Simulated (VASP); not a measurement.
# CoO (P1) in VASP: notebook

Runs on CoO. Level: PBEsol. Tasks: single point.

Everything below comes from runs of VASP 6.6.1. Logs are shortened: lines on timing, memory, paths and dates and some standing lists are left out, and cuts for length are marked.

### Step 1. The cell of the first run

The typed cell holds 2 atoms: a = 3.029 Å, b = 3.004 Å, c = 3.000 Å, α = 60.55°, β = 60.44°, γ = 60.00°.

### Step 2. Single point, PBEsol, collinear spin, ferromagnetic start

INCAR

```
SYSTEM = CoO
PREC = Accurate ; ENCUT = 520
EDIFF = 1E-6 ; ISMEAR = 0
SIGMA = 0.1 ; LREAL = .False.
LASPH = .True. ; NELM = 150
ALGO = Normal ; ISIF = 2
LWAVE = .False. ; LCHARG = .False.
ISPIN = 2 ; MAGMOM = 2.57 0.38
LORBIT = 11 ; LMAXMIX = 4
GGA = PS ; NBANDS = 18
```

KPOINTS

```
Automatic mesh
0
Gamma
  1 1 1
  0 0 0
```

POSCAR

```
CoO
1.0
    1.5210358742      0.8906656969      2.4636617863
   -1.4957237136      0.8860187619      2.4496992169
    0.0086317166     -1.7406833793      2.4438557178
Co O
1 1
Direct
    0.0142096477      0.0226664402     -0.0784363012
    0.5362004835      0.4572190186      0.5337932506
```

Potentials or basis: VASP PAW PBE potentials, release 64 (Co, O).

The run is started by

```console
$ cat potpaw_PBE.64/Co/POTCAR potpaw_PBE.64/O/POTCAR > POTCAR
$ mpirun -np 1 vasp_gam > vasp.out
```

OUTCAR:

```text
SYSTEM = CoO
   PREC = Accurate
   ENCUT = 520
   EDIFF = 1E-6
   ISMEAR = 0
   LREAL = .False.
   LASPH = .True.
   NELM = 150
   ISIF = 2
   ISPIN = 2
   LORBIT = 11
   GGA = PS

 ion  position               nearest neighbor table
   1  0.014  0.023  0.922-   2 1.85   2 2.04   2 2.08   2 2.24   2 2.26   2 2.42
   2  0.536  0.457  0.534-   1 1.85   1 2.04   1 2.08   1 2.24   1 2.26   1 2.42

  Warning from LATTYP: Got some problem with cell dimensions!
  Tried to take original basis but could not verify dimensions!
  LATTYP: Found a triclinic cell.
 ALAT       =     3.0292680488
 B/A-ratio  =     0.9958826455
 C/A-ratio  =     0.9904748959
 COS(alpha) =     0.0057529358
 COS(beta)  =     0.4932960110
 COS(gamma) =     0.5063243687

  Lattice vectors:

 A1 = (  -1.5210358742,  -0.8906656969,  -2.4636617863)
 A2 = (  -3.0167595878,  -0.0046469350,  -0.0139625694)
 A3 = (  -0.0086317166,   1.7406833793,  -2.4438557178)

Analysis of symmetry for initial positions (statically):
=====================================================================
 Subroutine PRICEL returns:
 Original cell was already a primitive cell.

 Routine SETGRP: Setting up the symmetry group for a
 triclinic supercell.

 Subroutine GETGRP returns: Found  1 space group operations
 (whereof  1 operations were pure point group operations)
 out of a pool of  2 trial point group operations.

The static configuration has the point symmetry C_1 .

Analysis of symmetry for dynamics (positions and initial velocities):
=====================================================================
 Subroutine PRICEL returns:
 Original cell was already a primitive cell.

 Routine SETGRP: Setting up the symmetry group for a
 triclinic supercell.

 Subroutine GETGRP returns: Found  1 space group operations
 (whereof  1 operations were pure point group operations)
 out of a pool of  2 trial point group operations.

The dynamic configuration has the point symmetry C_1 .

Analysis of structural, dynamic, and magnetic symmetry:
=====================================================================
 Subroutine PRICEL returns:
 Original cell was already a primitive cell.

 Routine SETGRP: Setting up the symmetry group for a
 triclinic supercell.

 Subroutine GETGRP returns: Found  1 space group operations
 (whereof  1 operations were pure point group operations)
 out of a pool of  2 trial point group operations.

The overall configuration has the point symmetry C_1 .

 Subroutine INISYM returns: Found  1 space group operations
 (whereof  1 operations are pure point group operations),
 and found     1 'primitive' translations

----------------------------------------------------------------------------------------

                                     Primitive cell

  volume of cell :      19.4494

  direct lattice vectors                    reciprocal lattice vectors
     1.521035874  0.890665697  2.463661786     0.330572582  0.189027417  0.133470840
    -1.495723714  0.886018762  2.449699217    -0.332406097  0.190027370  0.136524721
     0.008631717 -1.740683379  2.443855718    -0.000050773 -0.381041122  0.137785749

  length of vectors
     3.029268049  3.003871656  3.000413955     0.403514636  0.406501186  0.405187922

  position of ions in fractional coordinates (direct lattice)
     0.014209648  0.022666440  0.921563699
     0.536200483  0.457219019  0.533793251

  ion indices of the primitive-cell ions
   primitive index   ion index
                 1           1
                 2           2

----------------------------------------------------------------------------------------

 KPOINTS: Automatic mesh

Automatic generation of k-mesh.
 Grid dimensions read from file:
 generate k-points for:    1    1    1

 Generating k-lattice:

  Cartesian coordinates                     Fractional coordinates (reciprocal lattice)
     0.330572582  0.189027417  0.133470840     1.000000000  0.000000000  0.000000000
    -0.332406097  0.190027370  0.136524721    -0.000000000  1.000000000  0.000000000
    -0.000050773 -0.381041122  0.137785749     0.000000000  0.000000000  1.000000000

  Length of vectors
     0.403514636  0.406501186  0.405187922

  Shift w.r.t. Gamma in fractional coordinates (k-lattice)
     0.000000000  0.000000000  0.000000000

 Subroutine IBZKPT returns following result:
 ===========================================

 Found      1 irreducible k-points:

 Following reciprocal coordinates:
            Coordinates               Weight
  0.000000  0.000000  0.000000      1.000000
   k-points           NKPTS =      1   k-points in BZ     NKDIM =      1   number of bands    NBANDS=     18
   number of dos      NEDOS =    301   number of ions     NIONS =      2
   total plane-waves  NPLWV =  13824
   dimension x,y,z NGX =    24 NGY =   24 NGZ =   24
   dimension x,y,z NGXF=    48 NGYF=   48 NGZF=   48
   ions per type =               1   1
   NGX,Y,Z   is equivalent  to a cutoff of  13.17, 13.28, 13.30 a.u.
   NGXF,Y,Z  is equivalent  to a cutoff of  26.34, 26.57, 26.60 a.u.
 SYSTEM =  CoO
   PREC   = accura    normal or accurate (medium, high low for compatibility)
   ISTART =      0    job   : 0-new  1-cont  2-samecut
   ICHARG =      2    charge: 1-file 2-atom 10-const
   ISPIN  =      2    spin polarized calculation?
   LNONCOLLINEAR =      F non collinear calculations
   LSORBIT =      F    spin-orbit coupling
   LASPH  =      T    aspherical Exc in radial PAW
   ENCUT  =  520.0 eV  38.22 Ry    6.18 a.u.   5.63  5.59  5.58*2*pi/ulx,y,z
   NELM   =    150;   NELMIN=  2; NELMDL= -5     # of ELM steps
   EDIFF  = 0.1E-05   stopping-criterion for ELM
   LREAL  =      F    real-space projection
   EDIFFG = 0.1E-04   stopping-criterion for IOM
   NSW    =      0    number of steps for IOM
   IBRION =     -1    ionic relax: 0-MD 1-quasi-New 2-CG
   NFREE  =      0    steps in history (QN), initial steepest desc. (CG)
   ISIF   =      2    stress and relaxation
   ISYM   =      2    0-nonsym 1-usesym 2-fastsym
   POTIM  = 0.5000    time-step for ionic-motion
   TEBEG  =    0.0;   TEEND  =   0.0 temperature during run
   PSTRESS=    0.0 pullay stress
   NELECT =      15.0000    total number of electrons
   NUPDOWN=      -1.0000    fix difference up-down
   EMIN   =  10.00;   EMAX   =-10.00  energy-range for DOS
   EFERMI =   0.00;   METHOD = LEGACY
   ISMEAR =     0;   SIGMA  =   0.10  broadening in eV -4-tet -1-fermi 0-gaus
   EFERMI_NEDOS =   21; number of points for ismear=-14 and -15
   IALGO  =     38    algorithm
   IMIX   =      4    mixing-type and parameters
     AMIX     =   0.40;   BMIX     =  1.00
     AMIX_MAG =   1.60;   BMIX_MAG =  1.00
  volume/ion in A,a.u.               =       9.72        65.63
  Fermi-wavevector in a.u.,A,eV,Ry     =   1.501307  2.837059 30.666482  2.253923
  Thomas-Fermi vector in A             =   2.612695
   LORBIT       =     11    0 simple, 1 ext, 2 COOP (PROOUT), +10 PAW based schemes
   GGA     = PS    functional components
   LHFCALC =     F    Hartree Fock is set to
   AEXX    =    0.0000 exact exchange contribution
   IVDW    =     0    specifies the selected vdW correction
   LEPSILON=     F    determine dielectric tensor
   LRPA    =     F    only Hartree local field effects (RPA)
 spin polarized calculation
 Gauss-broadening in eV      SIGMA  =   0.10
  energy-cutoff  :      520.00
  volume of cell :       19.45
 maximum number of plane-waves:       266
 NGX is ok and might be reduce to    24

 number of electron      15.0000000 magnetization       3.0000042

 Free energy of the ion-electron system (eV)
  ---------------------------------------------------
  ext. energy  EPLUGINS =         0.00000000
  ---------------------------------------------------
  free energy    TOTEN  =        -8.39903639 eV

  energy without entropy =       -8.39903639  energy(sigma->0) =       -8.39903639

 E-fermi :   8.1718     XC(G=0): -12.1519

 val. band max:        7.6400804749   @ k =   0.0000   0.0000   0.0000
 cond. band min:       8.7824887137   @ k =   0.0000   0.0000   0.0000
 fundamental gap:      1.1424082388
 Fermi energy:         8.1717905353

 spin component 1

 k-point     1 :       0.0000    0.0000    0.0000
  band No.  band energies     occupation
      1     -11.9734      1.00000
      2       3.4206      1.00000
      3       3.9265      1.00000
      4       4.0473      1.00000
      5       5.9658      1.00000
      6       6.3158      1.00000
[... 10 lines left out ...]
     17      29.8871      0.00000
     18      31.7016      0.00000
 Fermi energy:         8.1717905353

 spin component 2

 k-point     1 :       0.0000    0.0000    0.0000
  band No.  band energies     occupation
      1     -10.7282      1.00000
      2       5.0838      1.00000
      3       5.4840      1.00000
      4       5.6149      1.00000
      5       7.1512      1.00000
      6       7.6401      1.00000
[... 10 lines left out ...]
     17      31.0432      0.00000
     18      32.9038      0.00000

------------------------ aborting loop because EDIFF is reached ----------------------------------------

  FORCE on cell =-STRESS in cart. coord.  units (eV):
  Direction    XX          YY          ZZ          XY          YZ          ZX
  --------------------------------------------------------------------------------------
  -------------------------------------------------------------------------------------
  Total        0.0758765     -0.4679901      0.0004297      0.3551965      1.1145281      0.0608439
  in kB        6.2504407    -38.5513894      0.0353981     29.2598482     91.8109417      5.0121066
  external PRESSURE =     -10.7551836 kB  Pullay stress =       0.0000000 kB

 VOLUME and BASIS-vectors are now :
 -----------------------------------------------------------------------------
  energy-cutoff  :      520.00
  volume of cell :       19.45
      direct lattice vectors                 reciprocal lattice vectors
     1.521035874  0.890665697  2.463661786     0.330572582  0.189027417  0.133470840
    -1.495723714  0.886018762  2.449699217    -0.332406097  0.190027370  0.136524721
     0.008631717 -1.740683379  2.443855718    -0.000050773 -0.381041122  0.137785749

 POSITION                                       TOTAL-FORCE (eV/Angst)
 -----------------------------------------------------------------------------------
     -0.00433     -1.57141      2.34270        -0.222605      6.186854     -2.528462
      0.13631     -0.04649      3.74558         0.222605     -6.186854      2.528462
 -----------------------------------------------------------------------------------
    total drift:                               -0.000450      0.000974     -0.000548

  FREE ENERGIE OF THE ION-ELECTRON SYSTEM (eV)
  ---------------------------------------------------
  free  energy   TOTEN  =        -8.3990363896 eV

  energy  without entropy=       -8.3990363896  energy(sigma->0) =       -8.39903639

 total charge

# of ion       s       p       d       tot
------------------------------------------
    1        0.255   0.181   7.534   7.971
    2        1.316   3.760   0.000   5.076
--------------------------------------------------
tot          1.571   3.941   7.534  13.047

 magnetization (x)

# of ion       s       p       d       tot
------------------------------------------
    1        0.009   0.037   1.943   1.989
    2        0.019   0.723   0.000   0.742
--------------------------------------------------
tot          0.027   0.760   1.943   2.731
```

Run time: 6.1 s. Hardware: 1 thread of Intel Xeon Platinum 8488C (Sapphire Rapids), shared host; peak memory 0.14 GiB.

What came out:

```
Free energy                                           : -8.3990 eV
Pressure                                              : -1.1 GPa
Largest force                                         : 6.687 eV/Å
Net moment                                            : 3.00 μB per cell
Site moments                                          : Co +1.99; O +0.74 μB
Valence electrons inside the program's atomic spheres : Co 7.97; O 5.08
```

Forces in eV/Å, atoms in the order of the input:
```
Co  -0.223  6.187 -2.528
O    0.223 -6.187  2.528
```

Stress tensor (GPa, compression positive):
```
 0.63  2.93  0.50
 2.93 -3.86  9.18
 0.50  9.18  0.00
```

Caveat: the k points lie up to 2.55 Å⁻¹ apart, too coarse for converged energies, forces and pressures; the PAW data sets were made with another functional, which shifts forces and pressure a little; a cell with one magnetic atom can't hold antiferromagnetic order, which such compounds often take.

### Step 3. Single point, PBEsol, collinear spin, ferromagnetic start

INCAR

```
SYSTEM = CoO
PREC = Accurate
ENCUT = 520
EDIFF = 1E-6
ISMEAR = 0
SIGMA = 0.1
LREAL = .False.
LASPH = .True.
NELM = 150
ALGO = Normal
ISIF = 2
LWAVE = .False.
LCHARG = .False.
ISPIN = 2
MAGMOM = 2.57 0.38
LORBIT = 11
LMAXMIX = 4
GGA = PS
NBANDS = 18
```

KPOINTS

```
Automatic mesh
0
Gamma
  4 4 4
  0 0 0
```

POSCAR is that of step 2.

Potentials or basis: VASP PAW PBE potentials, release 64 (Co, O).

The run is started by

```console
$ cat potpaw_PBE.64/Co/POTCAR potpaw_PBE.64/O/POTCAR > POTCAR
$ mpirun -np 1 vasp_std > vasp.out
```

It took 18 s on 1 thread of Intel Xeon Platinum 8488C (Sapphire Rapids), shared host; peak memory 0.15 GiB.

It converged, with:

| Property | Result |
| --- | --- |
| Free energy | -13.8667 eV |
| Pressure | -5.3 GPa |
| Largest force | 1.176 eV/Å |
| Net moment | 2.83 μB per cell |
| Site moments | Co +2.45; O +0.32 μB |
| Valence electrons inside the program's atomic spheres | Co 7.92; O 4.96 |

Forces in eV/Å, atoms in the order of the input:
```
Co   0.902 -0.332  0.678
O   -0.902  0.332 -0.678
```

Stress tensor (GPa, compression positive):
```
  1.95  -4.40   9.80
 -4.40 -12.19  -2.37
  9.80  -2.37  -5.63
```

Levels at points of the mesh, in eV from the Fermi level:
Spin up:
```
           k point  band 7  band 8  band 9  band 10  band 11  band 12
(0.00, 0.00, 0.00)   -1.87   -1.78   -1.32     0.63    15.92    17.28
(0.50, 0.00, 0.00)   -1.94   -0.55   -0.29     5.28     8.54    13.54
(0.00, 0.50, 0.00)   -1.85   -0.44   -0.03     5.14     8.63    13.19
(0.50, 0.50, 0.00)   -2.11   -2.09   -2.05     5.29     9.42    10.75
(0.00, 0.00, 0.50)   -1.81    0.02    0.20     5.05     8.52    13.20
(0.50, 0.00, 0.50)   -2.42   -2.12   -2.06     5.12    10.19    11.18
(0.00, 0.50, 0.50)   -2.13   -2.11   -2.10     5.28     9.61    10.59
(0.50, 0.50, 0.50)   -1.82   -0.49    0.06     5.13     8.68    13.24
```
Spin down:
```tsv
k point	band 4	band 5	band 6	band 7	band 8	band 9
(0.00, 0.00, 0.00)	-3.48	-1.12	-0.64	-0.18	0.23	0.83
(0.50, 0.00, 0.00)	-4.62	-0.33	-0.17	0.09	1.62	2.04
(0.00, 0.50, 0.00)	-4.64	-0.28	-0.16	0.18	1.75	2.32
(0.50, 0.50, 0.00)	-4.53	-1.18	0.09	0.15	0.60	0.69
(0.00, 0.00, 0.50)	-4.92	-0.25	-0.06	0.27	2.34	2.49
(0.50, 0.00, 0.50)	-4.09	-1.99	0.09	0.11	0.34	0.48
(0.00, 0.50, 0.50)	-4.55	-1.22	0.10	0.15	0.59	0.68
(0.50, 0.50, 0.50)	-4.65	-0.27	-0.13	0.19	1.72	2.39
```

Caveat: the k points lie up to 0.64 Å⁻¹ apart; the PAW data sets were made with another functional, which shifts forces and pressure a little; a cell with one magnetic atom can't hold antiferromagnetic order, which such compounds often take; semilocal functionals often make such compounds metallic where correlation or magnetic order opens a gap, which also shifts bond lengths. With open d or f shells a metallic result of PBEsol can be an artefact of self-interaction; +U or a hybrid may open a gap.

### Step 4. Single point, PBEsol, collinear spin, ferromagnetic start

INCAR

```
SYSTEM = CoO
ALGO = Normal
EDIFF = 1E-6
ENCUT = 520
GGA = PS
ISIF = 2
ISMEAR = 0
ISPIN = 2
LASPH = .True.
LCHARG = .False.
LMAXMIX = 4
LORBIT = 11
LREAL = .False.
LWAVE = .False.
MAGMOM = 2.57 0.38
NBANDS = 18
NELM = 150
PREC = Accurate
SIGMA = 0.1
```

KPOINTS

```
k-points
0
Gamma
  6 6 6
  0 0 0
```

POSCAR is that of step 3.

The run is started by

```console
$ cat potpaw_PBE.64/Co/POTCAR potpaw_PBE.64/O/POTCAR > POTCAR
$ mpirun -np 1 vasp_std > vasp.out
```

Wall time 42 s (1 thread of Intel Xeon Platinum 8488C (Sapphire Rapids), shared host); peak memory 0.19 GiB.

Results (log left out):

| Quantity | Value |
| --- | --- |
| Free energy | -13.8655 eV |
| Pressure | -4.6 GPa |
| Largest force | 1.150 eV/Å |
| Net moment | 2.91 μB per cell |
| Site moments | Co +2.51; O +0.33 μB |
| Valence electrons inside the program's atomic spheres | Co 7.92; O 4.96 |

Forces in eV/Å, atoms in the order of the input:
```
Co   0.852 -0.359  0.684
O   -0.852  0.359 -0.684
```

Stress tensor (GPa, compression positive):
```
  1.90  -4.85   9.27
 -4.85 -10.99  -3.13
  9.27  -3.13  -4.59
```

Levels at points of the mesh, in eV from the Fermi level:
Spin up:
```
           k point  band 6  band 7  band 8  band 9  band 10  band 11  band 12  band 13
(0.00, 0.00, 0.00)   -3.12   -1.86   -1.78   -1.31     0.67    15.95    17.31    17.50
(0.50, 0.00, 0.00)   -2.43   -1.95   -0.53   -0.27     5.31     8.57    13.57    14.17
(0.00, 0.50, 0.00)   -2.40   -1.87   -0.43   -0.02     5.18     8.67    13.22    13.98
(0.50, 0.50, 0.00)   -2.35   -2.15   -2.11   -2.05     5.32     9.47    10.77    15.80
(0.00, 0.00, 0.50)   -2.35   -1.83    0.03    0.21     5.09     8.56    13.23    13.54
(0.50, 0.00, 0.50)   -2.66   -2.44   -2.16   -2.12     5.15    10.24    11.21    15.49
(0.00, 0.50, 0.50)   -2.33   -2.16   -2.12   -2.10     5.31     9.66    10.61    15.64
(0.50, 0.50, 0.50)   -2.41   -1.85   -0.48    0.07     5.16     8.72    13.27    13.78
```
Spin down:
```
           k point  band 2  band 3  band 4  band 5  band 6  band 7  band 8  band 9  band 10  band 11
(0.00, 0.00, 0.00)   -3.90   -3.50   -3.41   -1.08   -0.59   -0.13    0.27    0.88     1.40    16.02
(0.50, 0.00, 0.00)   -7.76   -4.65   -4.56   -0.29   -0.12    0.13    1.66    2.10     5.92     9.44
(0.00, 0.50, 0.00)   -7.71   -4.96   -4.57   -0.24   -0.12    0.23    1.80    2.36     5.73     9.54
(0.50, 0.50, 0.00)   -6.56   -4.75   -4.44   -1.12    0.13    0.19    0.63    0.74     6.18    10.06
(0.00, 0.00, 0.50)   -7.67   -5.15   -4.85   -0.22   -0.02    0.31    2.39    2.54     5.54     9.43
(0.50, 0.00, 0.50)   -6.53   -4.24   -4.01   -1.95    0.13    0.16    0.38    0.51     5.92    10.93
(0.00, 0.50, 0.50)   -6.53   -4.73   -4.47   -1.17    0.14    0.18    0.63    0.71     6.17    10.23
(0.50, 0.50, 0.50)   -7.70   -5.02   -4.59   -0.24   -0.09    0.24    1.76    2.45     5.72     9.60
```

Caveat: the k points lie up to 0.43 Å⁻¹ apart; the PAW data sets were made with another functional, which shifts forces and pressure a little; a cell with one magnetic atom can't hold antiferromagnetic order, which such compounds often take; semilocal functionals often make such compounds metallic where correlation or magnetic order opens a gap, which also shifts bond lengths. With open d or f shells a metallic result of PBEsol can be an artefact of self-interaction; +U or a hybrid may open a gap.

[end of part 1 of 2]
